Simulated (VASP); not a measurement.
A run of VASP 6.6.1 is set up as follows.

File POSCAR:

```
Hf3N4
1.0
    1.6923705518      0.9770905937      8.3163191314
   -1.6923705518      0.9770905937      8.3163191314
    0.0000000000     -1.9541811873      8.3163191314
Hf N
3 4
Direct
    0.2222825781      0.2222825781      0.2222825781
    0.7777174219      0.7777174219      0.7777174219
    1.0000000000      0.0000000000      0.0000000000
    0.6216736049      0.6216736049      0.6216736049
    0.8676134491      0.8676134491      0.8676134491
    0.1323865509      0.1323865509      0.1323865509
    0.3783263951      0.3783263951      0.3783263951
```

Contents of INCAR.step1:

```
PREC = Accurate ; ENCUT = 520
ISMEAR = 0 ; SIGMA = 0.02
LREAL = F ; LASPH = T
NELM = 100 ; NBANDS = 34
GGA = PE ; ALGO = Normal
EDIFF = 1E-4 ; LWAVE = T
LCHARG = F
```

INCAR.step2

```
PREC = Accurate ; ENCUT = 520
EDIFF = 1E-6 ; ISMEAR = 0
SIGMA = 0.02 ; LREAL = F
LASPH = T ; NELM = 100
ALGO = Normal ; ISIF = 2
LWAVE = F ; LCHARG = F
METAGGA = R2SCAN ; LMIXTAU = T
NBANDS = 34 ; ISTART = 1
```

KPOINTS

```
regular mesh
0
Gamma
  9 9 9
```

Potentials or basis: VASP PAW PBE potentials, release 64 (Hf_pv, N).

The run is started by

```console
$ cat potpaw_PBE.64/Hf_pv/POTCAR potpaw_PBE.64/N/POTCAR > POTCAR
$ cp INCAR.step1 INCAR
$ mpirun -np 1 vasp_std > vasp.out
$ cp INCAR.step2 INCAR
$ mpirun -np 1 vasp_std > vasp.out
```

(1) Estimate the largest force.

(2) Predict the pressure.

(3) Predict the band gap on the k mesh.

Results:

(1) 0.286 eV/Å.

(2) 1.2 GPa.

(3) 1.37 eV, indirect (least direct gap 1.79 eV).

Caveat: the PAW data sets were made with another functional, which shifts forces and pressure a little; spin-orbit coupling is left out, which moves the levels of the heavy elements.

Time and hardware: the r2SCAN single point behind this (7 atoms in its input) took 60 min (wall time) on one MPI rank of Intel Xeon Platinum 8488C (Sapphire Rapids). The host was shared, so the time is rough.
